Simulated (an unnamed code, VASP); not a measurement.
**Rb4O: VASP beside the unnamed code**

```xyz
5
Lattice="-3.7190 3.7190 3.7190 3.7190 -3.7190 3.7190 3.7190 3.7190 -3.7190" Properties=species:S:1:pos:R:3 pbc="T T T"
Rb    2.3451   -2.3451    2.3451
Rb    1.3739    1.3739    1.3739
Rb    2.3451    2.3451   -2.3451
Rb   -2.3451    2.3451    2.3451
O     0.0000    0.0000    0.0000
```

Change from the starting cell: species swapped into the GeF4 type (I-43m, No. 217).

Alike in both runs: task single point; functional PBE; k mesh 4 × 4 × 4; occupations gaussian, width 0.1 eV; no spin polarisation.

```csv
,VASP,unnamed code
version,VASP 6.6.1,unnamed code
potentials or method,"VASP PAW PBE potentials, release 64 (Rb_sv, O)","scalar-relativistic, plane waves, PAW"
plane-wave cutoff (eV),520,420
valence electrons in the cell,42,42
```

|  | VASP | unnamed code | unnamed code less VASP |
| --- | --- | --- | --- |
| gap on the k mesh at the Fermi level (eV) | none | none | - |
| pressure (GPa) | 4.7 | 4.5 | -0.12 |
| rms of the force components (eV/Å) | 0.466 | 0.439 | -0.0277 |

Atom by atom the forces differ by 0.028 eV/Å (rms over components). A gap of «none» marks a metal or a gap that the smearing closes.

Cost of the runs:

- unnamed code: 6.6 s of wall time on 1 thread of an Arm Neoverse N1, started by `dft run input.yaml --threads 1 --pin off --max-ram 2560MiB --backend cpu --events-out ev --progress --plain --runs-dir out`.

Each run was timed once on a host shared with other jobs, which can slow it. A run may also have computed things that aren't shown. The unnamed code was a development build. These times show the scale of the cost.
